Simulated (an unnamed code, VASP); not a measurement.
# One calculation of Ni3Ge, two programs

The input INCAR:

```
ALGO     = Fast           # electronic algorithm
EDIFF    = 1E-6           # SCF threshold, eV
EDIFFG   = -0.001         # ionic threshold
ENCUT    = 600            # plane-wave cutoff, eV
GGA      = PS             # functional
IBRION   = 2              # ionic algorithm
ISIF     = 3              # what is computed and relaxed
ISMEAR   = -1             # smearing method
LASPH    = T              # aspherical terms in the spheres
LCHARG   = F              # write CHGCAR
LREAL    = F              # projectors in reciprocal space
LWAVE    = F              # write WAVECAR
NELM     = 60             # most SCF steps
NSW      = 80             # ionic steps
PREC     = Accurate       # precision mode
SIGMA    = 0.15           # smearing width, eV
```

The input KPOINTS:

```
k-points
0
Gamma
  12 12 12
```

The input POSCAR:

```
Ni3Ge
1.0
    3.5249142746      0.0000000000      0.0000000000
    0.0000000000      3.5249142746      0.0000000000
    0.0000000000      0.0000000000      3.5249142746
Ni Ge
3 1
Direct
    0.5000000000      0.0000000000      0.5000000000
    0.0000000000      0.5000000000      0.5000000000
    0.5000000000      0.5000000000      0.0000000000
    0.0000000000      0.0000000000      0.0000000000
```

Input for the unnamed code:

```yaml
crystal:
  lattice:
    - [3.5249143, 0.0, 0.0]
    - [0.0, 3.5249143, 0.0]
    - [0.0, 0.0, 3.5249143]
  atoms:
    - { symbol: Ni, position: [0.5, 0.0, 0.5] }
    - { symbol: Ni, position: [0.0, 0.5, 0.5] }
    - { symbol: Ni, position: [0.5, 0.5, 0.0] }
    - { symbol: Ge, position: [0.0, 0.0, 0.0] }
basis:
  ecutwfc: 420
kpoints:
  mp_grid: { grid: [12, 12, 12] }
hamiltonian:
  xc: pbesol
scf:
  occupations: { method: fermi_dirac, width: 0.15 }
output:
  forces: true
  stress: true
  eigenvalues: true
relax:
  adjacent_minimum: "off"
  f_tol: 0.001
  max_steps: 60
  cell: { stress_tol: 0.01 }
```

Alike in both runs: task relaxation of cell and atoms; functional PBEsol; k mesh 12 × 12 × 12; occupations fermi-dirac, width 0.15 eV; no spin polarisation.

```csv
,VASP,unnamed code
version,VASP 6.6.1,unnamed code
potentials or method,"VASP PAW PBE potentials, release 64 (Ni, Ge_d)","scalar-relativistic, plane waves, PAW"
plane-wave cutoff (eV),600,420
valence electrons in the cell,44,68
```

```tsv
	VASP	unnamed code	unnamed code less VASP
gap on the k mesh at the Fermi level, each at its own relaxed structure (eV)	none	none	-
relaxed volume (Å³/atom)	10.98	10.97	-0.008
relaxed length of the cell vector where the two differ most in proportion (Å)	3.528	3.527	-0.0009
```

VASP's potentials were made for PBE, not for PBEsol. A gap of «none» marks a metal or a gap that the smearing closes. VASP's potentials hold 44 valence electrons a cell and the unnamed code's 68, so a difference there can come from the potentials and not from the codes.

Cost of the runs:

- unnamed code: 40 s of wall time on 2 threads of an Intel Xeon at 2.5 GHz (Skylake/Cascade Lake), started by `dft run input.yaml --threads 2 --pin off --max-ram 6144MiB --backend cpu --events-out ev --progress --plain --runs-dir out`.

Each time is that of a single run on a shared host, so it is rough. The unnamed code's time covers its whole relaxation, of 4 steps. The unnamed code was a development build.
